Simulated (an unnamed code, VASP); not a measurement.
## RbCl3 in VASP and in the unnamed code

```
CELL_PARAMETERS angstrom
7.83182 0.00000 0.00000
-3.91591 6.78256 0.00000
0.00000 0.00000 4.46562
ATOMIC_POSITIONS crystal
Rb 0.66667 0.33333 0.75000
Rb 0.33333 0.66667 0.25000
Cl 0.90089 0.70727 0.25000
Cl 0.09911 0.29273 0.75000
Cl 0.70727 0.80638 0.75000
Cl 0.29273 0.19362 0.25000
Cl 0.19362 0.90089 0.75000
Cl 0.80638 0.09911 0.25000
```

Change from the starting cell: species swapped into the CeBr3 type (P6_3/m, No. 176).

Alike in both runs: functional PBE; k mesh 6 × 6 × 8; occupations gaussian, width 0.1 eV; no spin polarisation.

The unnamed code relaxed the structure, and its values are those at the end. VASP's run is a single point on that final structure, the one shown.

|  | VASP | unnamed code |
| --- | --- | --- |
| version | VASP 6.6.1 | unnamed code |
| potentials or method | VASP PAW PBE potentials, release 64 (Rb_sv, Cl) | scalar-relativistic, plane waves, PAW |
| plane-wave cutoff (eV) | 520 | 420 |
| valence electrons in the cell | 60 | 60 |

```csv
,VASP,unnamed code,unnamed code less VASP
gap on the k mesh at the Fermi level (eV),none,none,-
pressure (GPa),0.0,0.0,+0.03
```

A gap of «none» marks a metal or a gap that the smearing closes. The functional is the same, so the differences come from potentials, cutoffs and numerics.

Cost of the runs:

|  | VASP | unnamed code |
| --- | --- | --- |
| wall time | not given | 134 s |
| run on | 1 core | 1 thread |
| processor | virtual AMD Turin | Intel Xeon at 2.7 GHz |
| launch command | `mpirun -np 1 vasp_std > vasp.out` | `dft run input.yaml --threads 1 --pin off --max-ram 2560MiB --backend cpu --events-out ev --progress --plain --runs-dir out` |

Each time is that of a single run on a host shared with other jobs, which can slow it. The unnamed code's time covers its whole relaxation, of 6 steps. The unnamed code was a development build.
